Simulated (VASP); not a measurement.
# Si16H7O in VASP: further runs

Si16H7O is run at these levels: PBEsol; tasks: single point.

Everything below comes from runs of VASP 6.6.1. Logs are shortened: lines on timing, memory, paths and dates and some standing lists are left out, and cuts for length are marked.

## Step 1: The cell of the first run

The cell holds a slab with vacuum, 24 atoms: a = 7.679 Å, b = 7.679 Å, c = 17.869 Å, α = 90.00°, β = 90.00°, γ = 60.00°.

## Step 2: Single point, PBEsol, collinear spin

INCAR reads:

```
SYSTEM = Si16H7O
ALGO = Normal
EDIFF = 1E-6
ENCUT = 520
GGA = PS
ISIF = 2
ISMEAR = -1
ISPIN = 2
LASPH = .TRUE.
LCHARG = .TRUE.
LELF = .TRUE.
LORBIT = 11
LREAL = Auto
LVHAR = .TRUE.
LWAVE = .FALSE.
MAGMOM = 0 0 0 0 0 0 0 0 0 0 0 0 0 0 0 0 0 0 0 0.23 0 0 0 0
NBANDS = 60
NELM = 150
PREC = Accurate
SIGMA = 0.02
```

KPOINTS reads:

```
k-points
0
G
  2 2 1
  0 0 0
```

POSCAR reads:

```
Si16H7O
1.0
    7.6791800000      0.0000000000      0.0000000000
    3.8395900000      6.6503650000      0.0000000000
    0.0000000000      0.0000000000     17.8687650000
H Si O
7 16 1
Direct
    0.1666668792      0.1666675438      0.0559635767
    0.6666681814      0.1666675438      0.0559635767
    0.1666662146      0.6666701752      0.0559635767
    0.6666675168      0.6666701752      0.0559635767
    0.4619236951     -0.0118489737      0.4400527960
   -0.0387448459      0.5042279634      0.4367677341
    0.5401725211      0.5681643038      0.4459793388
    0.1666668792      0.1666675438      0.1399089417
    0.6666681814      0.1666675438      0.1399089417
    0.1666662146      0.6666701752      0.1399089417
    0.6666675168      0.6666701752      0.1399089417
   -0.1661706073      0.3303878810      0.1811093268
    0.3418848680      0.3305833590      0.1846798030
   -0.1626309523      0.8296386740      0.1853793477
    0.3257087213      0.8356684182      0.1811988685
   -0.1567054471      0.3398460085      0.3121872161
    0.3239496631      0.3145992739      0.3186510092
   -0.1899598012      0.8410365446      0.3152260383
    0.3129574306      0.8249171286      0.3122823542
   -0.0191429118      0.0141947096      0.3526656711
    0.4844189384     -0.0304043462      0.3559227512
   -0.0077328592      0.5081224865      0.3530182416
    0.5293918119      0.5297453598      0.3678653785
    0.4512021228      0.3666114567      0.3809440664
```

Potentials or basis: VASP PAW PBE potentials, release 64 (H, Si, O).

Command:

```bash
$ cat potpaw_PBE.64/H/POTCAR potpaw_PBE.64/Si/POTCAR potpaw_PBE.64/O/POTCAR > POTCAR
$ mpirun -np 1 vasp_std > vasp.out
```

OUTCAR:

```text
SYSTEM = Si16H7O
   EDIFF = 1E-6
   ENCUT = 520
   GGA = PS
   ISIF = 2
   ISMEAR = -1
   ISPIN = 2
   LASPH = .TRUE.
   LORBIT = 11
   LREAL = Auto
   NELM = 150
   PREC = Accurate

 ion  position               nearest neighbor table
   1  0.167  0.167  0.056-   8 1.50
   2  0.667  0.167  0.056-   9 1.50
   3  0.167  0.667  0.056-  10 1.50
   4  0.667  0.667  0.056-  11 1.50
   5  0.462  0.988  0.440-  21 1.51
   6  0.961  0.504  0.437-  22 1.52
   7  0.540  0.568  0.446-  23 1.44
   8  0.167  0.167  0.140-   1 1.50  15 2.32  12 2.33  13 2.39
   9  0.667  0.167  0.140-   2 1.50  13 2.30  12 2.32  14 2.38
  10  0.167  0.667  0.140-   3 1.50  15 2.30  14 2.34  13 2.37
  11  0.667  0.667  0.140-   4 1.50  12 2.35  14 2.36  15 2.38
  12  0.834  0.330  0.181-   9 2.32   8 2.33  16 2.35  11 2.35
  13  0.342  0.331  0.185-   9 2.30  10 2.37   8 2.39  17 2.40
  14  0.837  0.830  0.185-  18 2.33  10 2.34  11 2.36   9 2.38
  15  0.326  0.836  0.181-  10 2.30   8 2.32  19 2.35  11 2.38
  16  0.843  0.340  0.312-  22 2.23  20 2.29  23 2.33  12 2.35
  17  0.324  0.315  0.319-  24 1.66  22 2.30  21 2.39  13 2.40  23 2.93
  18  0.810  0.841  0.315-  21 2.30  22 2.32  14 2.33  20 2.38
  19  0.313  0.825  0.312-  21 2.24  23 2.26  20 2.33  15 2.35
  20  0.981  0.014  0.353-  16 2.29  19 2.33  18 2.38
  21  0.484  0.970  0.356-   5 1.51  19 2.24  18 2.30  17 2.39
  22  0.992  0.508  0.353-   6 1.52  16 2.23  17 2.30  18 2.32
  23  0.529  0.530  0.368-   7 1.44  24 1.65  19 2.26  16 2.33  17 2.93
  24  0.451  0.367  0.381-  23 1.65  17 1.66

  LATTYP: Found a hexagonal cell.
 ALAT       =     7.6791800344
 C/A-ratio  =     2.3269105451

  Lattice vectors:

 A1 = (  -3.8395900000,  -6.6503650000,   0.0000000000)
 A2 = (   7.6791800000,   0.0000000000,   0.0000000000)
 A3 = (   0.0000000000,   0.0000000000,  17.8687650000)

Analysis of symmetry for initial positions (statically):
=====================================================================
 Subroutine PRICEL returns:
 Original cell was already a primitive cell.

 Routine SETGRP: Setting up the symmetry group for a
 hexagonal supercell.

 Subroutine GETGRP returns: Found  1 space group operations
 (whereof  1 operations were pure point group operations)
 out of a pool of 24 trial point group operations.

The static configuration has the point symmetry C_1 .

Analysis of symmetry for dynamics (positions and initial velocities):
=====================================================================
 Subroutine PRICEL returns:
 Original cell was already a primitive cell.

 Routine SETGRP: Setting up the symmetry group for a
 hexagonal supercell.

 Subroutine GETGRP returns: Found  1 space group operations
 (whereof  1 operations were pure point group operations)
 out of a pool of 24 trial point group operations.

The dynamic configuration has the point symmetry C_1 .

Analysis of structural, dynamic, and magnetic symmetry:
=====================================================================
 Subroutine PRICEL returns:
 Original cell was already a primitive cell.

 Routine SETGRP: Setting up the symmetry group for a
 hexagonal supercell.

 Subroutine GETGRP returns: Found  1 space group operations
 (whereof  1 operations were pure point group operations)
 out of a pool of 24 trial point group operations.

The overall configuration has the point symmetry C_1 .

 Subroutine INISYM returns: Found  1 space group operations
 (whereof  1 operations are pure point group operations),
 and found     1 'primitive' translations

----------------------------------------------------------------------------------------

                                     Primitive cell

  volume of cell :     912.5462

  direct lattice vectors                    reciprocal lattice vectors
     7.679180000  0.000000000  0.000000000     0.130222237 -0.075183843  0.000000000
     3.839590000  6.650365000  0.000000000     0.000000000  0.150367687  0.000000000
     0.000000000  0.000000000 17.868765000     0.000000000  0.000000000  0.055963577

  length of vectors
     7.679180000  7.679180034 17.868765000     0.150367687  0.150367687  0.055963577

[... 86 lines left out ...]
   number of dos      NEDOS =    301   number of ions     NIONS =     24
   total plane-waves  NPLWV = 504000
   dimension x,y,z NGX =    60 NGY =   60 NGZ =  140
   dimension x,y,z NGXF=   120 NGYF=  120 NGZF=  280
   ions per type =               7  16   1
   NGX,Y,Z   is equivalent  to a cutoff of  12.99, 12.99, 13.03 a.u.
   NGXF,Y,Z  is equivalent  to a cutoff of  25.98, 25.98, 26.05 a.u.
 SYSTEM =  Si16H7O
   PREC   = accura    normal or accurate (medium, high low for compatibility)
   ISTART =      0    job   : 0-new  1-cont  2-samecut
   ICHARG =      2    charge: 1-file 2-atom 10-const
   ISPIN  =      2    spin polarized calculation?
   LNONCOLLINEAR =      F non collinear calculations
   LSORBIT =      F    spin-orbit coupling
   LASPH  =      T    aspherical Exc in radial PAW
   ENCUT  =  520.0 eV  38.22 Ry    6.18 a.u.  14.28 14.28 33.22*2*pi/ulx,y,z
   NELM   =    150;   NELMIN=  2; NELMDL= -5     # of ELM steps
   EDIFF  = 0.1E-05   stopping-criterion for ELM
   LREAL  =      T    real-space projection
   EDIFFG = 0.1E-04   stopping-criterion for IOM
   NSW    =      0    number of steps for IOM
   IBRION =     -1    ionic relax: 0-MD 1-quasi-New 2-CG
   NFREE  =      0    steps in history (QN), initial steepest desc. (CG)
   ISIF   =      2    stress and relaxation
   ISYM   =      2    0-nonsym 1-usesym 2-fastsym
   POTIM  = 0.5000    time-step for ionic-motion
   TEBEG  =    0.0;   TEEND  =   0.0 temperature during run
   PSTRESS=    0.0 pullay stress
   NELECT =      77.0000    total number of electrons
   NUPDOWN=      -1.0000    fix difference up-down
   EMIN   =  10.00;   EMAX   =-10.00  energy-range for DOS
   EFERMI =   0.00;   METHOD = LEGACY
   ISMEAR =    -1;   SIGMA  =   0.02  broadening in eV -4-tet -1-fermi 0-gaus
   EFERMI_NEDOS =   21; number of points for ismear=-14 and -15
   IALGO  =     38    algorithm
   IMIX   =      4    mixing-type and parameters
     AMIX     =   0.40;   BMIX     =  1.00
     AMIX_MAG =   1.60;   BMIX_MAG =  1.00
  volume/ion in A,a.u.               =      38.02       256.59
  Fermi-wavevector in a.u.,A,eV,Ry     =   0.718048  1.356914  7.015067  0.515593
  Thomas-Fermi vector in A             =   1.806885
   LORBIT       =     11    0 simple, 1 ext, 2 COOP (PROOUT), +10 PAW based schemes
   GGA     = PS    functional components
   LHFCALC =     F    Hartree Fock is set to
   AEXX    =    0.0000 exact exchange contribution
   IVDW    =     0    specifies the selected vdW correction
   LEPSILON=     F    determine dielectric tensor
   LRPA    =     F    only Hartree local field effects (RPA)
 spin polarized calculation
  energy-cutoff  :      520.00
  volume of cell :      912.55
 maximum number of plane-waves:     24625
 NGX is ok and might be reduce to    60

 number of electron      77.0000000 magnetization       1.0000524

 Free energy of the ion-electron system (eV)
  ---------------------------------------------------
  ext. energy  EPLUGINS =         0.00000000
  ---------------------------------------------------
  free energy    TOTEN  =      -119.58973779 eV

  energy without entropy =     -119.58973774  energy(sigma->0) =     -119.58973776

 E-fermi :  -0.8286     XC(G=0):  -4.4065

 val. band max:       -1.1509514709   @ k =   0.5000   0.5000   0.0000
 cond. band min:      -0.5303660259   @ k =   0.0000   0.0000   0.0000
 fundamental gap:      0.6205854449
 Fermi energy:        -0.8286374020

 spin component 1

 k-point     1 :       0.0000    0.0000    0.0000
  band No.  band energies     occupation
      1     -21.0733      1.00000
      2     -12.3842      1.00000
      3     -11.2934      1.00000
      4     -10.9100      1.00000
      5     -10.4265      1.00000
      6     -10.1154      1.00000
[... 201 lines left out ...]
     49       2.7135      0.00000
     50       2.8508      0.00000
 Fermi energy:        -0.8286374020

 spin component 2

 k-point     1 :       0.0000    0.0000    0.0000
  band No.  band energies     occupation
      1     -21.0717      1.00000
      2     -12.3358      1.00000
      3     -11.2528      1.00000
      4     -10.9023      1.00000
      5     -10.3941      1.00000
      6     -10.0827      1.00000
[... 201 lines left out ...]
     49       2.7849      0.00000
     50       2.8757      0.00000
 [bands above 50 left out]

------------------------ aborting loop because EDIFF is reached ----------------------------------------

  FORCE on cell =-STRESS in cart. coord.  units (eV):
  Direction    XX          YY          ZZ          XY          YZ          ZX
  --------------------------------------------------------------------------------------
  -------------------------------------------------------------------------------------
  Total       11.2379059      6.2122692      1.7746224      2.8899247      0.8257588      2.6839973
  in kB       19.7306370     10.9070168      3.1157434      5.0739039      1.4498028      4.7123528
  external PRESSURE =      11.2511324 kB  Pullay stress =       0.0000000 kB

 VOLUME and BASIS-vectors are now :
 -----------------------------------------------------------------------------
  energy-cutoff  :      520.00
  volume of cell :      912.55
      direct lattice vectors                 reciprocal lattice vectors
     7.679180000  0.000000000  0.000000000     0.130222237 -0.075183843  0.000000000
     3.839590000  6.650365000  0.000000000     0.000000000  0.150367687  0.000000000
     0.000000000  0.000000000 17.868765000     0.000000000  0.000000000  0.055963577

 POSITION                                       TOTAL-FORCE (eV/Angst)
 -----------------------------------------------------------------------------------
      1.91980      1.10840      1.00000         0.075276      0.010972     -0.116108
      5.75940      1.10840      1.00000        -0.025955     -0.012662     -0.108548
      3.83960      4.43360      1.00000        -0.135859      0.003234     -0.114169
      7.67920      4.43360      1.00000         0.015128      0.037657     -0.144679
      7.34129      6.57157      7.86320         0.170513     -0.134114     -0.082792
      9.31768      3.35330      7.80450         0.240249     -0.030136     -0.086384
[... 16 lines left out ...]
      6.09930      3.52300      6.57330        -0.316065     -0.802438     -0.295405
      4.87250      2.43810      6.80700        -0.125090     -0.208656     -0.371772
 -----------------------------------------------------------------------------------
    total drift:                                0.006747      0.003828      0.003522

  FREE ENERGIE OF THE ION-ELECTRON SYSTEM (eV)
  ---------------------------------------------------
  free  energy   TOTEN  =      -119.5897377923 eV

  energy  without entropy=     -119.5897377366  energy(sigma->0) =     -119.58973776

 total charge

# of ion       s       p       d       tot
------------------------------------------
    1        0.548   0.013   0.000   0.561
    2        0.548   0.013   0.000   0.561
    3        0.548   0.013   0.000   0.561
    4        0.548   0.013   0.000   0.562
    5        0.541   0.013   0.000   0.554
    6        0.540   0.013   0.000   0.553
[... 16 lines left out ...]
   23        0.741   0.993   0.000   1.734
   24        1.568   3.588   0.000   5.156
--------------------------------------------------
tot         17.331  19.216   0.000  36.547

 magnetization (x)

# of ion       s       p       d       tot
------------------------------------------
    1        0.001  -0.000   0.000   0.001
    2        0.001  -0.000   0.000   0.001
    3        0.001  -0.000   0.000   0.001
    4        0.007   0.000   0.000   0.007
    5       -0.000   0.000   0.000  -0.000
    6       -0.000   0.000   0.000  -0.000
[... 16 lines left out ...]
   23        0.001   0.001   0.000   0.001
   24        0.000   0.001   0.000   0.001
--------------------------------------------------
tot          0.061   0.274   0.000   0.334
```

It took 47 min on 1 thread of Intel Xeon 8259CL, shared host; peak memory 1.5 GiB.

What came out:

| Property | Result |
| --- | --- |
| Free energy | -119.5897 eV |
| Largest force | 1.447 eV/Å |
| Band gap on the k mesh | 0.62 eV (least direct gap 0.63 eV) |
| Net moment | 1.00 μB per cell |
| Site moments | H +0.00, +0.01, -0.00 (each value once); Si -0.00, +0.03, +0.02, +0.00, +0.23 (each value once); O +0.00 μB |
| Valence electrons inside the program's atomic spheres | H 0.56, 0.55, 0.60 (each value once); Si 1.71, 1.72, 1.70, 1.69, 1.75, 1.66, 1.74, 1.76, 1.73 (each value once); O 5.16 |

Forces on the atoms (eV/Å):
```
H    0.075  0.011 -0.116
H   -0.026 -0.013 -0.109
H   -0.136  0.003 -0.114
H    0.015  0.038 -0.145
H    0.171 -0.134 -0.083
H    0.240 -0.030 -0.086
H    0.747  0.557  1.108
Si   0.208  0.191  0.290
Si   0.200 -0.614  0.155
Si  -0.074 -0.380  0.222
Si  -0.135  0.056  0.292
Si   0.086  0.376  0.037
Si  -0.446  0.396  0.264
Si  -0.430  0.388 -0.520
Si   0.571 -0.288  0.064
Si  -0.785  0.013 -0.761
Si  -0.244 -0.814 -0.068
Si   0.835  0.040  0.046
Si  -0.790  0.121 -0.863
Si  -0.372 -0.613  0.136
Si   0.126  1.387  0.246
Si   0.606  0.321  0.672
Si  -0.316 -0.802 -0.295
O   -0.125 -0.209 -0.372
```

Levels at points of the mesh, in eV from the valence-band top:
Spin up:
| k point | band 35 | band 36 | band 37 | band 38 | band 39 | band 40 | band 41 | band 42 | band 43 | band 44 |
| --- | --- | --- | --- | --- | --- | --- | --- | --- | --- | --- |
| (0.00, 0.00, 0.00) | -1.02 | -0.64 | -0.22 | -0.15 | -0.03 | 1.10 | 1.36 | 1.62 | 1.94 | 2.03 |
| (0.50, 0.00, 0.00) | -1.59 | -1.06 | -0.96 | -0.69 | -0.02 | 1.68 | 2.07 | 2.37 | 2.62 | 3.07 |
| (0.50, 0.50, 0.00) | -1.26 | -1.19 | -0.80 | -0.09 | 0.00 | 1.72 | 1.84 | 1.98 | 2.53 | 2.73 |
| (0.00, 0.50, 0.00) | -1.58 | -1.16 | -1.05 | -0.73 | 0.00 | 1.77 | 2.09 | 2.33 | 2.54 | 2.88 |
Spin down:
```csv
k point,band 34,band 35,band 36,band 37,band 38,band 39,band 40,band 41,band 42,band 43
"(0.00, 0.00, 0.00)",-1.18,-0.95,-0.61,-0.18,-0.01,0.62,1.19,1.45,1.65,1.98
"(0.50, 0.00, 0.00)",-1.62,-1.56,-1.05,-0.94,-0.65,0.83,1.77,2.10,2.40,2.65
"(0.50, 0.50, 0.00)",-1.65,-1.25,-1.18,-0.77,-0.06,0.82,1.78,1.90,2.01,2.56
"(0.00, 0.50, 0.00)",-1.66,-1.54,-1.14,-1.03,-0.69,0.84,1.88,2.11,2.36,2.56
```

Caveat: the k points lie up to 0.47 Å⁻¹ apart; there is no dipole correction, which matters where the two faces differ; the PAW data sets were made with another functional, which shifts forces and pressure a little.

## Step 3: Single point, PBEsol, collinear spin, ferromagnetic start

INCAR reads:

```
SYSTEM = Si16H7O
PREC = Accurate ; ENCUT = 520
EDIFF = 1E-6 ; ISMEAR = -1
SIGMA = 0.02 ; LREAL = .FALSE.
LASPH = .TRUE. ; NELM = 200
ALGO = Normal ; ISIF = 2
LWAVE = .FALSE. ; LCHARG = .TRUE.
ISPIN = 2 ; MAGMOM = 0 0 0 0 0 0 0 0 0 0 0 0 0 0 0 0 0 0 0 0 0 0 0 1
LORBIT = 11 ; GGA = PS
LELF = .TRUE. ; LVHAR = .TRUE.
NBANDS = 60 ; GGA_COMPAT = .FALSE.
NELMDL = -8
```

KPOINTS reads:

```
regular mesh
0
G
  2 2 1
  0 0 0
```

POSCAR reads:

```
Si16H7O
1.0
    7.6791800000      0.0000000000      0.0000000000
    3.8395900000      6.6503650000      0.0000000000
    0.0000000000      0.0000000000     17.8687650000
H Si O
7 16 1
Direct
    0.1666668792      0.1666675438      0.0559635767
    0.6666681814      0.1666675438      0.0559635767
    0.1666662146      0.6666701752      0.0559635767
    0.6666675168      0.6666701752      0.0559635767
    0.4839987380     -0.0304494565      0.4383515033
   -0.0382105211      0.4381263284      0.4392804987
    0.5427204784      0.5922381704      0.4524095538
    0.1666668792      0.1666675438      0.1399089417
    0.6666681814      0.1666675438      0.1399089417
    0.1666662146      0.6666701752      0.1399089417
    0.6666675168      0.6666701752      0.1399089417
   -0.1688953358      0.3251851590      0.1723342380
    0.3183066700      0.3426578842      0.1832639245
   -0.1645554960      0.8425251847      0.1844895268
    0.3316084834      0.8297288946      0.1797717973
   -0.1775595983      0.3373047945      0.3063502150
    0.3210537370      0.3104942360      0.3159759502
   -0.1520088157      0.8133688903      0.3168601747
    0.3208720292      0.8436228688      0.3060032409
    0.0008494044     -0.0052929426      0.3502760264
    0.5146829712     -0.0246753374      0.3576912003
   -0.0123715032      0.4694779911      0.3547531125
    0.5218811681      0.5414590026      0.3750455054
    0.4004584734      0.4046544814      0.3788622213
```

Potentials or basis: VASP PAW PBE potentials, release 64 (H, Si, O).

Command:

```bash
$ cat potpaw_PBE.64/H/POTCAR potpaw_PBE.64/Si/POTCAR potpaw_PBE.64/O/POTCAR > POTCAR
$ mpirun -np 1 vasp_std > vasp.out
```

Wall time 43 min (1 thread of Oxide Virtual Turin-like, shared host); peak memory 1.5 GiB.

Results (log left out):

| Item | Value |
| --- | --- |
| Free energy | -119.0529 eV |
| Largest force | 3.070 eV/Å |
| Band gap on the k mesh | 0.16 eV (least direct gap 0.37 eV) |
| Net moment | 0.99 μB per cell |
| Site moments | H +0.00, +0.01, -0.00 (each value once); Si -0.00, +0.03, +0.01, +0.00, +0.02, +0.23 (each value once); O +0.00 μB |
| Valence electrons inside the program's atomic spheres | H 0.56, 0.58, 0.54 (each value once); Si 1.72, 1.74, 1.70, 1.73, 1.69, 1.68, 1.66, 1.75, 1.65 (each value once); O 5.15 |

Forces on the atoms (eV/Å):
```
H    0.108  0.019 -0.159
H   -0.123 -0.181 -0.158
H   -0.071 -0.021 -0.130
H    0.035  0.134 -0.188
H    0.060  0.041  0.702
H    0.443  0.322 -0.576
H    0.256  0.028  0.493
Si  -0.191 -0.421 -0.168
Si  -1.472  0.257 -0.219
Si  -0.388  0.413 -0.195
Si   0.412  0.166  0.007
Si   0.648  1.065  1.283
Si   1.140 -0.677  0.411
Si  -0.622 -1.001  0.061
Si   0.520  0.104 -0.502
Si  -1.810 -1.125 -0.650
Si  -0.824 -1.093 -0.243
Si  -0.358 -0.292  0.089
Si   0.754 -0.799  1.145
Si  -0.215  0.891  0.054
Si  -0.490  0.457 -1.398
Si   1.579  0.723  0.915
Si  -1.681 -0.718 -1.702
O    2.288  1.708  1.129
```

Levels at points of the mesh, in eV from the valence-band top:
Spin up:
| k point | band 35 | band 36 | band 37 | band 38 | band 39 | band 40 | band 41 | band 42 | band 43 | band 44 |
| --- | --- | --- | --- | --- | --- | --- | --- | --- | --- | --- |
| (0.00, 0.00, 0.00) | -1.48 | -1.05 | -0.80 | -0.60 | -0.39 | 0.75 | 0.84 | 1.07 | 1.34 | 1.50 |
| (0.50, 0.00, 0.00) | -2.05 | -1.61 | -1.42 | -1.05 | -0.44 | 1.20 | 1.49 | 1.79 | 2.09 | 2.35 |
| (0.50, 0.50, 0.00) | -1.79 | -1.54 | -1.29 | -0.45 | -0.01 | 1.34 | 1.45 | 1.47 | 2.01 | 2.19 |
| (0.00, 0.50, 0.00) | -2.08 | -1.67 | -1.44 | -0.87 | -0.45 | 1.30 | 1.52 | 1.83 | 2.06 | 2.47 |
Spin down:
```
           k point  band 34  band 35  band 36  band 37  band 38  band 39  band 40  band 41  band 42  band 43
(0.00, 0.00, 0.00)    -1.46    -1.42    -1.03    -0.76    -0.39     0.16     0.84     0.93     1.11     1.40
(0.50, 0.00, 0.00)    -2.07    -2.02    -1.60    -1.36    -1.03     0.38     1.29     1.51     1.84     2.11
(0.50, 0.50, 0.00)    -2.04    -1.78    -1.53    -1.26     0.00     0.37     1.38     1.49     1.55     2.03
(0.00, 0.50, 0.00)    -2.10    -2.01    -1.65    -1.39    -0.84     0.34     1.38     1.57     1.86     2.10
```

Caveat: the k points lie up to 0.47 Å⁻¹ apart; the atoms stand as in a frame of molecular dynamics; there is no dipole correction, which matters where the two faces differ; the PAW data sets were made with another functional, which shifts forces and pressure a little.
